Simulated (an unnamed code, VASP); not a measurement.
**Two plane-wave programs on CdI2**

Contents of POSCAR:

```
CdI2
1.0
    4.2470087284      0.0000000000      0.0000000000
   -2.1235043642      3.6780174489      0.0000000000
    0.0000000000      0.0000000000      6.8950251473
Cd I
1 2
Direct
    0.0000000000      0.0000000000      0.0000000000
    0.3333333333      0.6666666667      0.2493934756
    0.6666666667      0.3333333333      0.7506065244
```

File INCAR.step1:

```
  ALGO = Normal
  EDIFF = 1E-5
  ENCUT = 400
  GGA = PE
  GGA_COMPAT = F
  ISIF = 2
  ISMEAR = 0
  LASPH = T
  LREAL = F
  LWAVE = T
  NBANDS = 20
  NELM = 120
  PREC = Accurate
  SIGMA = 0.01
```

The input INCAR.step2:

```
  AEXX = 0.3
  ALGO = Normal
  EDIFF = 1E-6
  ENCUT = 400
  GGA = PE
  GGA_COMPAT = F
  HFSCREEN = 0.2078
  ISIF = 2
  ISMEAR = 0
  ISTART = 1
  LASPH = T
  LCHARG = T
  LELF = T
  LHFCALC = T
  LREAL = F
  LVHAR = T
  LWAVE = F
  NBANDS = 20
  NELM = 120
  PREC = Accurate
  PRECFOCK = Normal
  SIGMA = 0.01
```

File KPOINTS:

```
k-points
0
Gamma
  6 6 2
```

Input for the unnamed code:

```yaml
crystal:
  lattice:
    - [4.2470087284, 0.0, 0.0]
    - [-2.1235043642, 3.6780174489, 0.0]
    - [0.0, 0.0, 6.8950251473]
  atoms:
    - { symbol: Cd, position: [0.0, 0.0, 0.0] }
    - { symbol: I, position: [0.3333333333, 0.6666666667, 0.2493934756] }
    - { symbol: I, position: [0.6666666667, 0.3333333333, 0.7506065244] }
kpoints:
  mp_grid: { grid: [6, 6, 2] }
hamiltonian:
  xc:
    exchange: pbe
    correlation: pbe
    exx: { coeff: 0.3, omega: 0.2078 }
scf:
  occupations: { method: fixed }
  n_extra_bands: 4
output:
  forces: true
  stress: true
  eigenvalues: true
```

Alike in both runs: task single point; functional PBE-based screened hybrid with a share of 0.3 of exact exchange and HFSCREEN = 0.2078; k mesh 6 × 6 × 2; no spin polarisation.

|  | VASP | unnamed code |
| --- | --- | --- |
| version | VASP 6.6.1 | unnamed code |
| potentials or method | VASP PAW PBE potentials, release 64 (Cd, I) | plane waves |
| plane-wave cutoff (eV) | 400 | 420 |
| occupations | gaussian, width 0.01 eV | fixed |
| valence electrons in the cell | 26 | 54 |

VASP gave:

```
gap on the k mesh at the Fermi level (eV)                     : 3.55
pressure (GPa)                                                : 0.5
traceless stress, the component that is largest in VASP (GPa) : -0.10
rms of the force components (eV/Å)                            : 0.043
```

Question: Which values does the unnamed code return?

Answer: gap on the k mesh at the Fermi level (eV): 3.55; pressure (GPa): 0.6; traceless stress, the component that is largest in VASP (GPa): -0.08; rms of the force components (eV/Å): 0.049.

VASP's potentials were made for PBE, not for PBE-based screened hybrid. Atom by atom the forces differ by 0.006 eV/Å (rms over components). VASP's potentials hold 26 valence electrons a cell and the unnamed code's 54, so a difference there can come from the potentials and not from the codes. The unnamed code's warnings: stress exchange threshold loose, stress scf threshold loose.

The k mesh is coarse, so the values compare programs but aren't converged. Spin-orbit coupling is off throughout.

Run times:

|  | unnamed code | VASP |
| --- | --- | --- |
| wall time | 44 s | not given |
| run on | 4 threads | 1 core |
| processor | Arm Neoverse N1 | Intel Xeon Platinum 8375C (Ice Lake) |
| launch command | `dft run input.yaml --threads 4 --pin off --max-ram 3686MiB --backend cpu --events-out ev --progress --plain --runs-dir out` | `mpirun -np 1 vasp_std > vasp.out` |

Each time is that of a single run on a host shared with other jobs, which can slow it. A time includes anything else that the run computed. The unnamed code was a development build. These times show the scale of the cost.
